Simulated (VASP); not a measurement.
# ZnNi (Pm-3m) in VASP: notebook

ZnNi is run at these levels: LDA; tasks: single point, relaxation of cell and atoms.

Everything below comes from runs of VASP 6.6.1. Logs are shortened: lines on timing, memory, paths and dates and some standing lists are left out, and cuts for length are marked.

### 1 The cell of the first run

The structure is cubic, space group Pm-3m (No. 221). Conventional cell: a = 2.908 Å, b = 2.908 Å, c = 2.908 Å, α = 90.00°, β = 90.00°, γ = 90.00°. Within 3.3 Å of Zn (site symmetry m-3m) lie 8 Ni at 2.52 Å and 6 Zn at 2.91 Å. Ni (site symmetry m-3m) has 8 Zn at 2.52 Å and 6 Ni at 2.91 Å within 3.3 Å.

### 2 Single point, LDA, collinear spin, ferromagnetic start

File INCAR:

```
SYSTEM = ZnNi
PREC = Accurate
ENCUT = 600
EDIFF = 1E-6
ISMEAR = 0
SIGMA = 0.1
LREAL = .False.
LASPH = .True.
NELM = 200
ALGO = Normal
ISIF = 2
LWAVE = .False.
LCHARG = .False.
ISPIN = 2
MAGMOM = 0 2
LORBIT = 11
LMAXMIX = 4
GGA = CA
NBANDS = 22
GGA_COMPAT = .False.
```

File KPOINTS:

```
regular mesh
0
Gamma
  6 6 6
  0 0 0
```

File POSCAR:

```
ZnNi
1.0
    2.9083000000      0.0000000000      0.0000000000
    0.0000000000      2.9083000000      0.0000000000
    0.0000000000      0.0000000000      2.9083000000
Zn Ni
1 1
Direct
    0.5000000000      0.5000000000      0.5000000000
    0.0000000000      0.0000000000      0.0000000000
```

Potentials or basis: VASP PAW LDA potentials, release 64 (Zn, Ni).

Run with:

```bash
$ cat potpaw_LDA.64/Zn/POTCAR potpaw_LDA.64/Ni/POTCAR > POTCAR
$ mpirun -np 1 vasp_std > vasp.out
```

OUTCAR:

```text
SYSTEM = ZnNi
   PREC = Accurate
   ENCUT = 600
   EDIFF = 1E-6
   ISMEAR = 0
   LREAL = .False.
   LASPH = .True.
   NELM = 200
   ISIF = 2
   ISPIN = 2
   LORBIT = 11
   GGA = CA

 ion  position               nearest neighbor table
   1  0.500  0.500  0.500-   2 2.52   2 2.52   2 2.52   2 2.52   2 2.52   2 2.52   2 2.52   2 2.52

   2  0.000  0.000  0.000-   1 2.52   1 2.52   1 2.52   1 2.52   1 2.52   1 2.52   1 2.52   1 2.52

  LATTYP: Found a simple cubic cell.
 ALAT       =     2.9083000000

  Lattice vectors:

 A1 = (   2.9083000000,   0.0000000000,   0.0000000000)
 A2 = (   0.0000000000,   2.9083000000,   0.0000000000)
 A3 = (   0.0000000000,   0.0000000000,   2.9083000000)

Analysis of symmetry for initial positions (statically):
=====================================================================
 Subroutine PRICEL returns:
 Original cell was already a primitive cell.

 Routine SETGRP: Setting up the symmetry group for a
 simple cubic supercell.

 Subroutine GETGRP returns: Found 48 space group operations
 (whereof 48 operations were pure point group operations)
 out of a pool of 48 trial point group operations.

The static configuration has the point symmetry O_h .

Analysis of symmetry for dynamics (positions and initial velocities):
=====================================================================
 Subroutine PRICEL returns:
 Original cell was already a primitive cell.

 Routine SETGRP: Setting up the symmetry group for a
 simple cubic supercell.

 Subroutine GETGRP returns: Found 48 space group operations
 (whereof 48 operations were pure point group operations)
 out of a pool of 48 trial point group operations.

The dynamic configuration has the point symmetry O_h .

Analysis of structural, dynamic, and magnetic symmetry:
=====================================================================
 Subroutine PRICEL returns:
 Original cell was already a primitive cell.

 Routine SETGRP: Setting up the symmetry group for a
 simple cubic supercell.

 Subroutine GETGRP returns: Found 48 space group operations
 (whereof 48 operations were pure point group operations)
 out of a pool of 48 trial point group operations.

The overall configuration has the point symmetry O_h .

 Subroutine INISYM returns: Found 48 space group operations
 (whereof 48 operations are pure point group operations),
 and found     1 'primitive' translations

----------------------------------------------------------------------------------------

                                     Primitive cell

  volume of cell :      24.5990

  direct lattice vectors                    reciprocal lattice vectors
     2.908300000  0.000000000  0.000000000     0.343843482  0.000000000  0.000000000
     0.000000000  2.908300000  0.000000000     0.000000000  0.343843482  0.000000000
     0.000000000  0.000000000  2.908300000     0.000000000  0.000000000  0.343843482

  length of vectors
     2.908300000  2.908300000  2.908300000     0.343843482  0.343843482  0.343843482

  position of ions in fractional coordinates (direct lattice)
     0.500000000  0.500000000  0.500000000
     0.000000000  0.000000000  0.000000000

  ion indices of the primitive-cell ions
   primitive index   ion index
                 1           1
                 2           2

----------------------------------------------------------------------------------------

 KPOINTS: regular mesh

Automatic generation of k-mesh.
 Grid dimensions read from file:
 generate k-points for:    6    6    6

 Generating k-lattice:

  Cartesian coordinates                     Fractional coordinates (reciprocal lattice)
     0.057307247  0.000000000  0.000000000     0.166666667  0.000000000  0.000000000
     0.000000000  0.057307247  0.000000000     0.000000000  0.166666667  0.000000000
     0.000000000  0.000000000  0.057307247     0.000000000  0.000000000  0.166666667

  Length of vectors
     0.057307247  0.057307247  0.057307247

  Shift w.r.t. Gamma in fractional coordinates (k-lattice)
     0.000000000  0.000000000  0.000000000

 Subroutine IBZKPT returns following result:
 ===========================================

 Found     20 irreducible k-points:

 Following reciprocal coordinates:
            Coordinates               Weight
  0.000000  0.000000  0.000000      1.000000
  0.166667  0.000000  0.000000      6.000000
  0.333333  0.000000  0.000000      6.000000
  0.500000  0.000000  0.000000      3.000000
  0.166667  0.166667  0.000000     12.000000
  0.333333  0.166667  0.000000     24.000000
[... 12 lines left out ...]
  0.500000  0.500000  0.333333      6.000000
  0.500000  0.500000  0.500000      1.000000
   k-points           NKPTS =     20   k-points in BZ     NKDIM =     20   number of bands    NBANDS=     22
   number of dos      NEDOS =    301   number of ions     NIONS =      2
   total plane-waves  NPLWV =  13824
   dimension x,y,z NGX =    24 NGY =   24 NGZ =   24
   dimension x,y,z NGXF=    48 NGYF=   48 NGZF=   48
   ions per type =               1   1
   NGX,Y,Z   is equivalent  to a cutoff of  13.72, 13.72, 13.72 a.u.
   NGXF,Y,Z  is equivalent  to a cutoff of  27.44, 27.44, 27.44 a.u.
 SYSTEM =  ZnNi
   PREC   = accura    normal or accurate (medium, high low for compatibility)
   ISTART =      0    job   : 0-new  1-cont  2-samecut
   ICHARG =      2    charge: 1-file 2-atom 10-const
   ISPIN  =      2    spin polarized calculation?
   LNONCOLLINEAR =      F non collinear calculations
   LSORBIT =      F    spin-orbit coupling
   LASPH  =      T    aspherical Exc in radial PAW
   ENCUT  =  600.0 eV  44.10 Ry    6.64 a.u.   5.81  5.81  5.81*2*pi/ulx,y,z
   NELM   =    200;   NELMIN=  2; NELMDL= -5     # of ELM steps
   EDIFF  = 0.1E-05   stopping-criterion for ELM
   LREAL  =      F    real-space projection
   EDIFFG = 0.1E-04   stopping-criterion for IOM
   NSW    =      0    number of steps for IOM
   IBRION =     -1    ionic relax: 0-MD 1-quasi-New 2-CG
   NFREE  =      0    steps in history (QN), initial steepest desc. (CG)
   ISIF   =      2    stress and relaxation
   ISYM   =      2    0-nonsym 1-usesym 2-fastsym
   POTIM  = 0.5000    time-step for ionic-motion
   TEBEG  =    0.0;   TEEND  =   0.0 temperature during run
   PSTRESS=    0.0 pullay stress
   NELECT =      22.0000    total number of electrons
   NUPDOWN=      -1.0000    fix difference up-down
   EMIN   =  10.00;   EMAX   =-10.00  energy-range for DOS
   EFERMI =   0.00;   METHOD = LEGACY
   ISMEAR =     0;   SIGMA  =   0.10  broadening in eV -4-tet -1-fermi 0-gaus
   EFERMI_NEDOS =   21; number of points for ismear=-14 and -15
   IALGO  =     38    algorithm
   IMIX   =      4    mixing-type and parameters
     AMIX     =   0.40;   BMIX     =  1.00
     AMIX_MAG =   1.60;   BMIX_MAG =  1.00
  volume/ion in A,a.u.               =      12.30        83.00
  Fermi-wavevector in a.u.,A,eV,Ry     =   1.577284  2.980634 33.848905  2.487824
  Thomas-Fermi vector in A             =   2.677989
   LORBIT       =     11    0 simple, 1 ext, 2 COOP (PROOUT), +10 PAW based schemes
   GGA     = CA    functional components
   LHFCALC =     F    Hartree Fock is set to
   AEXX    =    0.0000 exact exchange contribution
   IVDW    =     0    specifies the selected vdW correction
   LEPSILON=     F    determine dielectric tensor
   LRPA    =     F    only Hartree local field effects (RPA)
 spin polarized calculation
 Gauss-broadening in eV      SIGMA  =   0.10
  energy-cutoff  :      600.00
  volume of cell :       24.60
 maximum number of plane-waves:       840
 NGX is ok and might be reduce to    24

 number of electron      21.9999999 magnetization       0.0025490

 Free energy of the ion-electron system (eV)
  ---------------------------------------------------
  ext. energy  EPLUGINS =         0.00000000
  ---------------------------------------------------
  free energy    TOTEN  =        -8.89880996 eV

  energy without entropy =       -8.88753103  energy(sigma->0) =       -8.89317050

 E-fermi :   5.5416     XC(G=0): -12.9677

 val. band max:        5.4928274130   @ k =   0.5000   0.3333   0.1667
 cond. band min:       5.5662544301   @ k =   0.5000   0.1667   0.1667
 fundamental gap:      0.0734270171
 Fermi energy:         5.5415979643

 spin component 1

 k-point     1 :       0.0000    0.0000    0.0000
  band No.  band energies     occupation
      1      -4.2693      1.00000
      2      -1.9210      1.00000
      3      -1.9210      1.00000
      4      -1.1866      1.00000
      5      -1.1866      1.00000
      6      -1.1866      1.00000
[... 14 lines left out ...]
     21      32.0217      0.00000
     22      32.0217      0.00000
[... 451 lines left out ...]
 k-point    20 :       0.5000    0.5000    0.5000
  band No.  band energies     occupation
      1      -1.7939      1.00000
      2      -1.7939      1.00000
      3      -1.7939      1.00000
      4      -0.8654      1.00000
      5      -0.8654      1.00000
      6       2.5376      1.00000
[... 14 lines left out ...]
     21      43.0174      0.00000
     22      43.1399      0.00000
 Fermi energy:         5.5415979643

 spin component 2

 k-point     1 :       0.0000    0.0000    0.0000
  band No.  band energies     occupation
      1      -4.2690      1.00000
      2      -1.9209      1.00000
      3      -1.9209      1.00000
      4      -1.1866      1.00000
      5      -1.1866      1.00000
      6      -1.1866      1.00000
[... 14 lines left out ...]
     21      32.0222      0.00000
     22      32.0222      0.00000
[... 452 lines left out ...]
  band No.  band energies     occupation
      1      -1.7939      1.00000
      2      -1.7939      1.00000
      3      -1.7939      1.00000
      4      -0.8654      1.00000
      5      -0.8654      1.00000
      6       2.5388      1.00000
[... 14 lines left out ...]
     21      43.0211      0.00000
     22      43.1408      0.00000

------------------------ aborting loop because EDIFF is reached ----------------------------------------

  FORCE on cell =-STRESS in cart. coord.  units (eV):
  Direction    XX          YY          ZZ          XY          YZ          ZX
  --------------------------------------------------------------------------------------
  -------------------------------------------------------------------------------------
  Total       -2.3005143     -2.3005143     -2.3005143      0.0000000     -0.0000000      0.0000000
  in kB     -149.8365989   -149.8365989   -149.8365989      0.0000000     -0.0000000      0.0000000
  external PRESSURE =    -149.8365989 kB  Pullay stress =       0.0000000 kB

 VOLUME and BASIS-vectors are now :
 -----------------------------------------------------------------------------
  energy-cutoff  :      600.00
  volume of cell :       24.60
      direct lattice vectors                 reciprocal lattice vectors
     2.908300000  0.000000000  0.000000000     0.343843482  0.000000000  0.000000000
     0.000000000  2.908300000  0.000000000     0.000000000  0.343843482  0.000000000
     0.000000000  0.000000000  2.908300000     0.000000000  0.000000000  0.343843482

 POSITION                                       TOTAL-FORCE (eV/Angst)
 -----------------------------------------------------------------------------------
      1.45415      1.45415      1.45415         0.000000      0.000000      0.000000
      0.00000      0.00000      0.00000         0.000000      0.000000      0.000000
 -----------------------------------------------------------------------------------
    total drift:                                0.000000      0.000000     -0.000000

  FREE ENERGIE OF THE ION-ELECTRON SYSTEM (eV)
  ---------------------------------------------------
  free  energy   TOTEN  =        -8.8988099616 eV

  energy  without entropy=       -8.8875310329  energy(sigma->0) =       -8.89317050

 total charge

# of ion       s       p       d       tot
------------------------------------------
    1        0.610   0.537   9.747  10.893
    2        0.414   0.403   8.442   9.259
--------------------------------------------------
tot          1.024   0.940  18.189  20.153

 magnetization (x)

# of ion       s       p       d       tot
------------------------------------------
    1       -0.000   0.000   0.000   0.000
    2        0.000   0.000   0.002   0.002
--------------------------------------------------
tot          0.000   0.000   0.002   0.002
```

Wall time 15 s (1 thread of Intel Xeon (Emerald Rapids), shared host); peak memory 0.15 GiB.

Results:

```
Free energy                                           : -8.8988 eV
Pressure                                              : -15.0 GPa
Band gap on the k mesh                                : zero (filled and empty bands overlap)
Net moment                                            : 0.00 μB per cell
Valence electrons inside the program's atomic spheres : Zn 10.89; Ni 9.26
```

Caveat: the k points lie up to 0.36 Å⁻¹ apart, too coarse for converged energies and pressures of a metal; the moments typed at the start vanished in this run.

(Continued in part 2 of 2.)

The gap in the log of VASP goes by the Fermi energy; the results here count the filled bands.